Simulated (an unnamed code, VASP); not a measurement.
# Ta2N: VASP beside the unnamed code

```
Ta N
1.0
     5.31451   -0.04425    0.01658
    -2.69557    4.52367   -0.04196
     0.01546   -0.03626    4.83858
Ta N
6 3
Direct
  0.65001 0.66165 0.76008
  0.99825 0.33377 0.75076
  0.34075 0.00701 0.75912
  0.33348 0.34103 0.26590
  0.00167 0.66934 0.25091
  0.67058 0.99935 0.25512
  0.67119 0.33554 0.51233
  0.32214 0.65787 0.49507
  0.00746 0.00664 0.99352
```

Change from the starting cell: kmesh displaced: [1, 1, 1] Gamma-centred.

Alike in both runs: task single point; functional PBE; k mesh 1 × 1 × 1; occupations gaussian, width 0.1 eV; no spin polarisation.

|  | VASP | unnamed code |
| --- | --- | --- |
| version | VASP 6.6.1 | unnamed code |
| potentials or method | VASP PAW PBE potentials, release 64 (Ta_pv, N) | scalar-relativistic, plane waves, PAW |
| plane-wave cutoff (eV) | 520 | 420 |
| valence electrons in the cell | 81 | 93 |

The unnamed code gave:

- rms of the force components (eV/Å): 1.041

Problem. Which values does VASP return?

Solution. rms of the force components (eV/Å): 1.050.

Atom by atom the forces differ by 0.014 eV/Å (rms over components). VASP's potentials hold 81 valence electrons a cell and the unnamed code's 93, so a difference there can come from the potentials and not from the codes.

The k mesh is coarse, so the values compare programs but aren't converged. Neither program's run includes spin-orbit coupling.

Cost of the runs:

|  | VASP | unnamed code |
| --- | --- | --- |
| wall time | not given | 2 s |
| run on | 1 core | 2 threads |
| processor | Intel Xeon Platinum 8488C (Sapphire Rapids) | Intel Xeon at 2.5 GHz (Skylake/Cascade Lake) |
| launch command | `mpirun -np 1 vasp_gam > vasp.out` | `dft run input.yaml --threads 2 --pin off --max-ram 5120MiB --backend cpu --events-out ev --progress --plain --runs-dir out` |

Each time is that of a single run on a host shared with other jobs, which can slow it. A time includes anything else that the run computed. The unnamed code was a development build.
